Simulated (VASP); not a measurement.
A run of VASP 6.6.1 is set up as follows.

The input INCAR:

```
SYSTEM = P
  PREC = Accurate
  ENCUT = 520
  EDIFF = 1E-7
  ISMEAR = 0
  SIGMA = 0.1
  LREAL = .False.
  LASPH = .True.
  NELM = 80
  ALGO = Normal
  ISIF = 2
  LWAVE = .False.
  LCHARG = .False.
  GGA = PS
  NBANDS = 8
```

File KPOINTS:

```
Automatic mesh
0
Gamma
  24 24 24
  0 0 0
```

The input POSCAR:

```
P
1.0
    1.7107502790      0.9877021341      1.3969920726
   -1.7107502790      0.9877021341      1.3969920726
    0.0000000000     -1.9754042682      1.3969920726
P
1
Direct
    0.5000000000      0.5000000000      0.5000000000
```

Potentials or basis: VASP PAW PBE potentials, release 64 (P).

Launch:

```bash
$ cat potpaw_PBE.64/P/POTCAR > POTCAR
$ mpirun -np 1 vasp_std > vasp.out
```

(1) What does it give for the band gap on the k mesh?

(2) Estimate the pressure.

Results:

(1) zero (an odd number of electrons rules out a gap without spin polarisation).

(2) 0.1 GPa.

Caveat: the PAW data sets were made with another functional, which shifts forces and pressure a little; an odd number of electrons without spin polarisation forces a metal; a magnetic or distorted state may lie lower.

The PBEsol single point behind this took 64 s of wall time on one MPI rank of Intel Xeon 8481C. The host was shared with other jobs.
